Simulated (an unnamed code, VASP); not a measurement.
**WSeS: VASP beside the unnamed code**

```
S W Se
1.0
     3.18134    0.00000    0.00000
    -1.59067    2.75512    0.00000
     0.00000    0.00000   24.52000
S W Se
1 1 1
Direct
  0.00000 0.00000 0.55240
  0.33333 0.66667 0.61495
  0.00000 0.00000 0.68482
```

Alike in both runs: task single point; functional PBEsol; dispersion D3(BJ); k mesh 12 × 12 × 1; occupations gaussian, width 0.04 eV; no spin polarisation.

|  | VASP | unnamed code |
| --- | --- | --- |
| version | VASP 6.6.1 | unnamed code |
| potentials or method | VASP PAW PBE potentials, release 64 (S, W_sv, Se), cutoff 400 eV | scalar-relativistic, plane waves, PAW |
| valence electrons in the cell | 26 | 36 |

|  | VASP | unnamed code | unnamed code less VASP |
| --- | --- | --- | --- |
| gap on the k mesh at the Fermi level (eV) | 1.80 | 1.80 | -0.001 |
| least direct gap on the mesh (eV) | 1.93 | 1.94 | +0.001 |
| rms of the force components (eV/Å) | 0.058 | 0.054 | -0.0036 |

VASP's potentials were made for PBE, not for PBEsol, and the unnamed code warns of the same on its side. Atom by atom the forces differ by 0.027 eV/Å (rms over components). VASP's potentials hold 26 valence electrons a cell and the unnamed code's 36, so a difference there can come from the potentials and not from the codes. The unnamed code's warnings: xc potential rough in thin density.

Neither program's run includes spin-orbit coupling.

Time and hardware:

- unnamed code: 12 s of wall time on 2 threads of an Intel Xeon Platinum 8488C (Sapphire Rapids), started by `dft run input.yaml --threads 2 --pin off --max-ram 5120MiB --backend cpu --events-out ev --progress --plain --runs-dir out`.

Each time is that of a single run on a host shared with other jobs, which can slow it. A time includes anything else that the run computed. The unnamed code was a development build. These times show the scale of the cost.
